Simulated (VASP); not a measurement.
# Be (Fd-3m) in VASP: further runs

Runs on Be. Level: PBE. Tasks: electric field gradients.

All numbers are computed with VASP 6.6.1; they aren't measurements. Logs are shortened: lines on timing, memory, paths and dates and some standing lists are left out, and cuts for length are marked.

## 1. The cell of the first run

The structure is cubic, space group Fd-3m (No. 227). The conventional cell has a = 4.831 Å, b = 4.831 Å, c = 4.831 Å, α = 90.00°, β = 90.00°, γ = 90.00°. Within 2.8 Å of Be (site symmetry -43m) lie 4 Be at 2.09 Å.

## 2. Electric field gradients, PBE (volume scaled by 0.96)

INCAR reads:

```
SYSTEM = Be
PREC = Accurate ; ENCUT = 520
EDIFF = 1E-8 ; ISMEAR = -1
SIGMA = 0.08 ; LREAL = .False.
LASPH = .True. ; NELM = 100
ALGO = Normal ; ISIF = 2
LWAVE = .False. ; LCHARG = .False.
GGA = PE ; LEFG = .True.
NBANDS = 9
```

KPOINTS reads:

```
Automatic mesh
0
Gamma
  13 13 13
  0 0 0
```

POSCAR reads:

```
Be
1.0
    0.0000000000      2.4153692854      2.4153692854
    2.4153692854      0.0000000000      2.4153692854
    2.4153692854      2.4153692854      0.0000000000
Be
2
Direct
    0.0000000000      0.0000000000      0.0000000000
    0.2500000000      0.2500000000      0.2500000000
```

Potentials or basis: VASP PAW PBE potentials, release 64 (Be).

Started as:

```
$ cat potpaw_PBE.64/Be/POTCAR > POTCAR
$ mpirun -np 1 vasp_std > vasp.out
```

OUTCAR:

```text
SYSTEM = Be
   PREC = Accurate
   ENCUT = 520
   EDIFF = 1E-8
   ISMEAR = -1
   LREAL = .False.
   LASPH = .True.
   NELM = 100
   ISIF = 2
   GGA = PE

 ion  position               nearest neighbor table
   1  0.000  0.000  0.000-   2 2.09   2 2.09   2 2.09   2 2.09
   2  0.250  0.250  0.250-   1 2.09   1 2.09   1 2.09   1 2.09

  LATTYP: Found a face centered cubic cell.
 ALAT       =     4.8307385708

  Lattice vectors:

 A1 = (   0.0000000000,   2.4153692854,   2.4153692854)
 A2 = (   2.4153692854,   0.0000000000,   2.4153692854)
 A3 = (   2.4153692854,   2.4153692854,   0.0000000000)

Analysis of symmetry for initial positions (statically):
=====================================================================
 Subroutine PRICEL returns:
 Original cell was already a primitive cell.

 Routine SETGRP: Setting up the symmetry group for a
 face centered cubic supercell.

 Subroutine GETGRP returns: Found 48 space group operations
 (whereof 24 operations were pure point group operations)
 out of a pool of 48 trial point group operations.

The static configuration has the point symmetry T_d .
 The point group associated with its full space group is O_h .

Analysis of symmetry for dynamics (positions and initial velocities):
=====================================================================
 Subroutine PRICEL returns:
 Original cell was already a primitive cell.

 Routine SETGRP: Setting up the symmetry group for a
 face centered cubic supercell.

 Subroutine GETGRP returns: Found 48 space group operations
 (whereof 24 operations were pure point group operations)
 out of a pool of 48 trial point group operations.

The dynamic configuration has the point symmetry T_d .
 The point group associated with its full space group is O_h .

 Subroutine INISYM returns: Found 48 space group operations
 (whereof 24 operations are pure point group operations),
 and found     1 'primitive' translations

----------------------------------------------------------------------------------------

                                     Primitive cell

  volume of cell :      28.1826

  direct lattice vectors                    reciprocal lattice vectors
     0.000000000  2.415369285  2.415369285    -0.207007683  0.207007683  0.207007683
     2.415369285  0.000000000  2.415369285     0.207007683 -0.207007683  0.207007683
     2.415369285  2.415369285  0.000000000     0.207007683  0.207007683 -0.207007683

  length of vectors
     3.415848002  3.415848002  3.415848002     0.358547825  0.358547825  0.358547825

  position of ions in fractional coordinates (direct lattice)
     0.000000000  0.000000000  0.000000000
     0.250000000  0.250000000  0.250000000

  ion indices of the primitive-cell ions
   primitive index   ion index
                 1           1
                 2           2

----------------------------------------------------------------------------------------

 KPOINTS: Automatic mesh

Automatic generation of k-mesh.
 Grid dimensions read from file:
 generate k-points for:   13   13   13

 Generating k-lattice:

  Cartesian coordinates                     Fractional coordinates (reciprocal lattice)
    -0.015923668  0.015923668  0.015923668     0.076923077  0.000000000  0.000000000
     0.015923668 -0.015923668  0.015923668     0.000000000  0.076923077  0.000000000
     0.015923668  0.015923668 -0.015923668     0.000000000  0.000000000  0.076923077

  Length of vectors
     0.027580602  0.027580602  0.027580602

  Shift w.r.t. Gamma in fractional coordinates (k-lattice)
     0.000000000  0.000000000  0.000000000

 Subroutine IBZKPT returns following result:
 ===========================================

 Found     84 irreducible k-points:

 Following reciprocal coordinates:
            Coordinates               Weight
  0.000000  0.000000  0.000000      1.000000
  0.076923  0.000000  0.000000      8.000000
  0.153846  0.000000  0.000000      8.000000
  0.230769  0.000000  0.000000      8.000000
  0.307692  0.000000  0.000000      8.000000
  0.384615  0.000000  0.000000      8.000000
[... 16 lines left out ...]
  0.384615  0.153846  0.000000     24.000000
  0.461538  0.153846  0.000000     24.000000
 [... further k-points ...]
   k-points           NKPTS =     84   k-points in BZ     NKDIM =     84   number of bands    NBANDS=      9
   number of dos      NEDOS =    301   number of ions     NIONS =      2
   total plane-waves  NPLWV =  21952
   dimension x,y,z NGX =    28 NGY =   28 NGZ =   28
   dimension x,y,z NGXF=    56 NGYF=   56 NGZF=   56
   ions per type =               2
   NGX,Y,Z   is equivalent  to a cutoff of  13.63, 13.63, 13.63 a.u.
   NGXF,Y,Z  is equivalent  to a cutoff of  27.25, 27.25, 27.25 a.u.
 SYSTEM =  Be
   PREC   = accura    normal or accurate (medium, high low for compatibility)
   ISTART =      0    job   : 0-new  1-cont  2-samecut
   ICHARG =      2    charge: 1-file 2-atom 10-const
   ISPIN  =      1    spin polarized calculation?
   LNONCOLLINEAR =      F non collinear calculations
   LSORBIT =      F    spin-orbit coupling
   LASPH  =      T    aspherical Exc in radial PAW
   ENCUT  =  520.0 eV  38.22 Ry    6.18 a.u.   6.35  6.35  6.35*2*pi/ulx,y,z
   NELM   =    100;   NELMIN=  2; NELMDL= -5     # of ELM steps
   EDIFF  = 0.1E-07   stopping-criterion for ELM
   LREAL  =      F    real-space projection
   EDIFFG = 0.1E-06   stopping-criterion for IOM
   NSW    =      0    number of steps for IOM
   IBRION =     -1    ionic relax: 0-MD 1-quasi-New 2-CG
   NFREE  =      0    steps in history (QN), initial steepest desc. (CG)
   ISIF   =      2    stress and relaxation
   ISYM   =      2    0-nonsym 1-usesym 2-fastsym
   POTIM  = 0.5000    time-step for ionic-motion
   TEBEG  =    0.0;   TEEND  =   0.0 temperature during run
   PSTRESS=    0.0 pullay stress
   NELECT =       4.0000    total number of electrons
   NUPDOWN=      -1.0000    fix difference up-down
   EMIN   =  10.00;   EMAX   =-10.00  energy-range for DOS
   EFERMI =   0.00;   METHOD = LEGACY
   ISMEAR =    -1;   SIGMA  =   0.08  broadening in eV -4-tet -1-fermi 0-gaus
   EFERMI_NEDOS =   21; number of points for ismear=-14 and -15
   IALGO  =     38    algorithm
   IMIX   =      4    mixing-type and parameters
     AMIX     =   0.40;   BMIX     =  1.00
     AMIX_MAG =   1.60;   BMIX_MAG =  1.00
  volume/ion in A,a.u.               =      14.09        95.09
  Fermi-wavevector in a.u.,A,eV,Ry     =   0.853954  1.613740  9.921884  0.729238
  Thomas-Fermi vector in A             =   1.970476
   LORBIT       =      0    0 simple, 1 ext, 2 COOP (PROOUT), +10 PAW based schemes
   GGA     = PE    functional components
   LHFCALC =     F    Hartree Fock is set to
   AEXX    =    0.0000 exact exchange contribution
   IVDW    =     0    specifies the selected vdW correction
   LEPSILON=     F    determine dielectric tensor
   LRPA    =     F    only Hartree local field effects (RPA)
 non-spin polarized calculation
  energy-cutoff  :      520.00
  volume of cell :       28.18
 maximum number of plane-waves:       770
 NGX is ok and might be reduce to    28
   NGX = 13   NGY = 13   NGZ = 13

 number of electron       4.0000000 magnetization

 Free energy of the ion-electron system (eV)
  ---------------------------------------------------
  ext. energy  EPLUGINS =         0.00000000
  ---------------------------------------------------
  free energy    TOTEN  =        -4.26843167 eV

  energy without entropy =       -4.25165916  energy(sigma->0) =       -4.26004542

 E-fermi :   1.9803     XC(G=0):  -8.6690

 val. band max:        1.9580178987   @ k =  -0.4615   0.3846   0.1538
 cond. band min:       2.0057835038   @ k =  -0.3846   0.3077   0.0769
 fundamental gap:      0.0477656051
 Fermi energy:         1.9803439859

 k-point     1 :       0.0000    0.0000    0.0000
  band No.  band energies     occupation
      1      -5.4579      2.00000
      2       6.9068      0.00000
      3       6.9068      0.00000
      4       6.9068      0.00000
      5       9.4771      0.00000
      6       9.4771      0.00000
      7       9.4771      0.00000
      8      16.5525      0.00000
      9      16.8128      0.00000

 k-point     2 :       0.0769    0.0000    0.0000
  band No.  band energies     occupation
      1      -5.3667      2.00000
      2       6.1551      0.00000
      3       6.6954      0.00000
      4       6.6954      0.00000
      5       9.7521      0.00000
      6       9.7521      0.00000
      7      10.0332      0.00000
      8      16.2773      0.00000
      9      16.9953      0.00000

 k-point     3 :       0.1538    0.0000    0.0000
  band No.  band energies     occupation
      1      -5.0934      2.00000
      2       4.7247      0.00000
      3       6.2616      0.00000
      4       6.2616      0.00000
      5      10.3108      0.00000
      6      10.3108      0.00000
      7      10.9088      0.00000
      8      15.7126      0.00000
      9      16.7581      0.00000

 k-point     4 :       0.2308    0.0000    0.0000
  band No.  band energies     occupation
      1      -4.6391      2.00000
      2       3.1720      0.00000
      3       5.8292      0.00000
      4       5.8292      0.00000
      5      10.7487      0.00000
      6      10.7487      0.00000
      7      11.6401      0.00000
      8      15.1428      0.00000
      9      16.5487      0.00000
[... 205 lines left out ...]
 k-point    22 :       0.3077    0.1538    0.0000
  band No.  band energies     occupation
      1      -4.1250      2.00000
      2       2.8279      0.00005
      3       4.4577      0.00000
      4       5.1743      0.00000
      5       9.5787      0.00000
      6      12.0065      0.00000
      7      12.6881      0.00000
      8      13.2939      0.00000
      9      17.9870      0.00000

 k-point    23 :       0.3846    0.1538    0.0000
  band No.  band energies     occupation
      1      -3.4344      2.00000
      2       1.4083      1.99843
      3       4.2955      0.00000
      4       4.6576      0.00000
      5       9.7144      0.00000
      6      12.4856      0.00000
      7      12.5996      0.00000
      8      13.9262      0.00000
      9      17.7071      0.00000

 k-point    24 :       0.4615    0.1538    0.0000
  band No.  band energies     occupation
      1      -2.5715      2.00000
      2       0.0618      2.00000
      3       4.1888      0.00000
      4       4.2984      0.00000
      5       9.7514      0.00000
      6      12.3025      0.00000
      7      13.1895      0.00000
      8      14.5787      0.00000
      9      17.4961      0.00000

 [... further k-points ...]

------------------------ aborting loop because EDIFF is reached ----------------------------------------

  FORCE on cell =-STRESS in cart. coord.  units (eV):
  Direction    XX          YY          ZZ          XY          YZ          ZX
  --------------------------------------------------------------------------------------
  -------------------------------------------------------------------------------------
  Total        0.3433876      0.3433876      0.3433876      0.0000000      0.0000000      0.0000000
  in kB       19.5215598     19.5215598     19.5215598      0.0000000      0.0000000      0.0000000
  external PRESSURE =      19.5215598 kB  Pullay stress =       0.0000000 kB

 VOLUME and BASIS-vectors are now :
 -----------------------------------------------------------------------------
  energy-cutoff  :      520.00
  volume of cell :       28.18
      direct lattice vectors                 reciprocal lattice vectors
     0.000000000  2.415369285  2.415369285    -0.207007683  0.207007683  0.207007683
     2.415369285  0.000000000  2.415369285     0.207007683 -0.207007683  0.207007683
     2.415369285  2.415369285  0.000000000     0.207007683  0.207007683 -0.207007683

 POSITION                                       TOTAL-FORCE (eV/Angst)
 -----------------------------------------------------------------------------------
      0.00000      0.00000      0.00000        -0.000000     -0.000000     -0.000000
      1.20768      1.20768      1.20768         0.000000      0.000000      0.000000
 -----------------------------------------------------------------------------------
    total drift:                                0.000000      0.000000     -0.000000

  FREE ENERGIE OF THE ION-ELECTRON SYSTEM (eV)
  ---------------------------------------------------
  free  energy   TOTEN  =        -4.2684316731 eV

  energy  without entropy=       -4.2516591592  energy(sigma->0) =       -4.26004542

 Electric field gradients (V/A^2)
---------------------------------------------------------------------
 ion       V_xx      V_yy      V_zz      V_xy      V_xz      V_yz
---------------------------------------------------------------------
   1      -0.000    -0.000     0.000    -0.000    -0.000    -0.000
   2       0.000    -0.000     0.000    -0.000    -0.000    -0.000
---------------------------------------------------------------------

 Electric field gradients after diagonalization (V/A^2)
 (convention: |V_zz| > |V_xx| > |V_yy|)
----------------------------------------------------------------------
 ion       V_xx      V_yy      V_zz     asymmetry (V_yy - V_xx)/ V_zz
----------------------------------------------------------------------
   1       0.000     0.000    -0.000       0.000
   2       0.000     0.000    -0.000       0.000
----------------------------------------------------------------------

           NMR quadrupolar parameters

 Cq : quadrupolar parameter    Cq=e*Q*V_zz/h
 eta: asymmetry parameters     (V_yy - V_xx)/ V_zz
 Q  : nuclear electric quadrupole moment in mb (millibarn)
----------------------------------------------------------------------
 ion       Cq(MHz)       eta       Q (mb)
----------------------------------------------------------------------
   1      -0.000       0.000       1.000
   2      -0.000       0.000       1.000
----------------------------------------------------------------------
```

Wall time 45 s (1 thread of AMD EPYC 7R13, shared host); peak memory 0.13 GiB.

Results:

* Free energy: -4.2684 eV
* Pressure: 2.0 GPa
* Band gap on the k mesh: zero (band 2 reaches 6.91 eV, above the bottom of band 3 at 0.58 eV)

Levels at points of the mesh, in eV from the Fermi level:
| k point | band 1 | band 2 | band 3 | band 4 | band 5 | band 6 | band 7 |
| --- | --- | --- | --- | --- | --- | --- | --- |
| (0.00, 0.00, 0.00) | -7.44 | 4.93 | 4.93 | 4.93 | 7.50 | 7.50 | 7.50 |

Caveat: without QUAD_EFG the Cq values of the log hold for a quadrupole moment of 1 mb, not for the nuclei.

## 3. Electric field gradients, PBE (volume scaled by 0.96)

INCAR reads:

```
PREC = Accurate
ENCUT = 520
EDIFF = 1E-8
ISMEAR = -1
SIGMA = 0.08
LREAL = False
LASPH = True
NELM = 100
ALGO = Normal
ISIF = 2
LWAVE = False
LCHARG = False
GGA = PE
LEFG = True
NBANDS = 9
```

KPOINTS reads:

```
regular mesh
0
Gamma
  13 13 13
```

POSCAR is that of step 2.

Potentials or basis: VASP PAW PBE potentials, release 64 (Be).

Started as:

```
$ cat potpaw_PBE.64/Be/POTCAR > POTCAR
$ mpirun -np 1 vasp_std > vasp.out
```

OUTCAR:

```text
PREC = Accurate
   ENCUT = 520
   EDIFF = 1E-8
   ISMEAR = -1
   LREAL = False
   LASPH = True
   NELM = 100
   ISIF = 2
   GGA = PE

 ion  position               nearest neighbor table
   1  0.000  0.000  0.000-   2 2.09   2 2.09   2 2.09   2 2.09
   2  0.250  0.250  0.250-   1 2.09   1 2.09   1 2.09   1 2.09

  LATTYP: Found a face centered cubic cell.
 ALAT       =     4.8307385708

  Lattice vectors:

 A1 = (   0.0000000000,   2.4153692854,   2.4153692854)
 A2 = (   2.4153692854,   0.0000000000,   2.4153692854)
[... 501 lines left out ...]
  FREE ENERGIE OF THE ION-ELECTRON SYSTEM (eV)
  ---------------------------------------------------
  free  energy   TOTEN  =        -4.2684316731 eV

  energy  without entropy=       -4.2516591592  energy(sigma->0) =       -4.26004542

 Electric field gradients (V/A^2)
---------------------------------------------------------------------
 ion       V_xx      V_yy      V_zz      V_xy      V_xz      V_yz
---------------------------------------------------------------------
   1      -0.000    -0.000     0.000    -0.000    -0.000    -0.000
   2       0.000    -0.000     0.000    -0.000    -0.000    -0.000
---------------------------------------------------------------------

 Electric field gradients after diagonalization (V/A^2)
 (convention: |V_zz| > |V_xx| > |V_yy|)
----------------------------------------------------------------------
 ion       V_xx      V_yy      V_zz     asymmetry (V_yy - V_xx)/ V_zz
----------------------------------------------------------------------
   1       0.000     0.000    -0.000       0.000
   2       0.000     0.000    -0.000       0.000
----------------------------------------------------------------------

           NMR quadrupolar parameters

 Cq : quadrupolar parameter    Cq=e*Q*V_zz/h
 eta: asymmetry parameters     (V_yy - V_xx)/ V_zz
 Q  : nuclear electric quadrupole moment in mb (millibarn)
----------------------------------------------------------------------
 ion       Cq(MHz)       eta       Q (mb)
----------------------------------------------------------------------
   1      -0.000       0.000       1.000
   2      -0.000       0.000       1.000
----------------------------------------------------------------------
```

OSZICAR:

```text
N       E                     dE             d eps       ncg     rms          rms(c)
DAV:   1    -0.798824403466E+00   -0.79882E+00   -0.16190E+03  1512   0.340E+02
DAV:   2    -0.426178517150E+01   -0.34630E+01   -0.33485E+01  2353   0.400E+01
DAV:   3    -0.430736139899E+01   -0.45576E-01   -0.45441E-01  1794   0.345E+00
DAV:   4    -0.430742659562E+01   -0.65197E-04   -0.65194E-04  2145   0.151E-01
DAV:   5    -0.430742662254E+01   -0.26919E-07   -0.27027E-07  1844   0.265E-03    0.863E-01
DAV:   6    -0.427993087086E+01    0.27496E-01   -0.82504E-03  2133   0.587E-01    0.519E-01
DAV:   7    -0.426841758334E+01    0.11513E-01   -0.12471E-02  2191   0.690E-01    0.298E-02
DAV:   8    -0.426843667852E+01   -0.19095E-04   -0.11993E-04  1717   0.652E-02    0.985E-03
DAV:   9    -0.426843196998E+01    0.47085E-05   -0.10977E-05  1753   0.249E-02    0.224E-03
DAV:  10    -0.426843169191E+01    0.27807E-06   -0.20671E-07  1970   0.340E-03    0.467E-04
DAV:  11    -0.426843167930E+01    0.12612E-07   -0.20048E-08  1847   0.771E-04    0.854E-05
DAV:  12    -0.426843167313E+01    0.61648E-08   -0.60073E-10  1030   0.139E-04
   1 F= -.42684317E+01 E0= -.42600454E+01  d E =-.167725E-01
```

stdout:

```text
POSCAR found type information on POSCAR Be
 POSCAR found :  1 types and       2 ions
 scaLAPACK will be used
 LDA part: xc-table for (Slater+PW92), standard interpolation
 POSCAR, INCAR and KPOINTS ok, starting setup
 FFT: planning ... GRIDC
 FFT: planning ... GRID_SOFT
 FFT: planning ... GRID
 WAVECAR not read
 entering main loop
ion   1

ion   2
```

It took 38 s on 1 thread of AMD EPYC 7R13, shared host; peak memory 0.13 GiB.

Results:

| Quantity | Value |
| --- | --- |
| Free energy | -4.2684 eV |
| Pressure | 2.0 GPa |
| Band gap on the k mesh | zero (band 2 reaches 6.91 eV, above the bottom of band 3 at 0.58 eV) |

Caveat: without QUAD_EFG the Cq values of the log hold for a quadrupole moment of 1 mb, not for the nuclei.
